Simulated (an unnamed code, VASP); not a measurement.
**Zr in VASP and in the unnamed code**

```
Zr
1.0
     3.18597    0.00000    0.00000
    -1.59299    2.75913    0.00000
     0.00000    0.00000    5.10690
Zr
2
Cartesian
  0.0000 1.8394 1.2767
  1.5930 0.9197 3.8302
```

Alike in both runs: task relaxation of cell and atoms; functional PBEsol; k mesh 18 × 18 × 8; occupations gaussian, width 0.1 eV; no spin polarisation.

```csv
,VASP,unnamed code
version,VASP 6.6.1,unnamed code
potentials or method,"VASP PAW PBE potentials, release 64 (Zr_sv)","scalar-relativistic, plane waves, PAW"
plane-wave cutoff (eV),600,420
valence electrons in the cell,24,24
```

|  | VASP | unnamed code | unnamed code less VASP |
| --- | --- | --- | --- |
| gap on the k mesh at the Fermi level, each at its own relaxed structure (eV) | none | none | - |
| relaxed volume (Å³/atom) | 22.49 | 22.47 | -0.017 |
| relaxed length of the cell vector where the two differ most in proportion (Å) | 3.187 | 3.186 | -0.0013 |

VASP's potentials were made for PBE, not for PBEsol. A gap of «none» marks a metal or a gap that the smearing closes.

Cost of the runs:

- unnamed code: 23 s of wall time on 1 thread of an Arm Neoverse V2, started by `dft run input.yaml --threads 1 --pin off --max-ram 2560MiB --backend cpu --events-out ev --progress --plain --runs-dir out`.

Each time is that of a single run on a shared host, so it is rough. The unnamed code's time covers its whole relaxation, of 4 steps. The unnamed code was a development build.
